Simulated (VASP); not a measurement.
Here is a VASP 6.6.1 calculation.

Contents of INCAR:

```
SYSTEM = Tl
PREC = Accurate
ENCUT = 500
EDIFF = 1E-6
ISMEAR = -1
SIGMA = 0.05
LREAL = .False.
LASPH = .True.
NELM = 120
ALGO = Normal
ISIF = 2
LWAVE = .False.
LCHARG = .False.
NBANDS = 20
GGA_COMPAT = .False.
```

File KPOINTS:

```
regular mesh
0
Gamma
  8 8 5
  0 0 0
```

File POSCAR:

```
Tl
1.0
    3.4092782397      0.0000000000      0.0000000000
   -1.7046391199      2.9525215642      0.0000000000
    0.0000000000      0.0000000000      5.4503071849
Tl
2
Direct
    0.3333333333      0.6666666667      0.2500000000
    0.6666666667      0.3333333333      0.7500000000
```

Potentials or basis: VASP PAW LDA potentials, release 64 (Tl_d).

Launch:

```console
$ cat potpaw_LDA.64/Tl_d/POTCAR > POTCAR
$ mpirun -np 1 vasp_std > vasp.out
```

Q: Predict the band gap on the k mesh.

A: Zero (bands 13 and 14 overlap by 4.09 eV).

Q: Predict the pressure.

A: 0.1 GPa.

Stress tensor (GPa, compression positive):
```
-0.43  0.00  0.00
 0.00 -0.43  0.00
 0.00  0.00  1.22
```

Caveat: spin-orbit coupling is left out, which moves the levels of the heavy elements.

The LDA single point behind this (2 atoms in its input) needed 18 s on one MPI rank of Intel Xeon 8481C. The host was shared with other jobs.
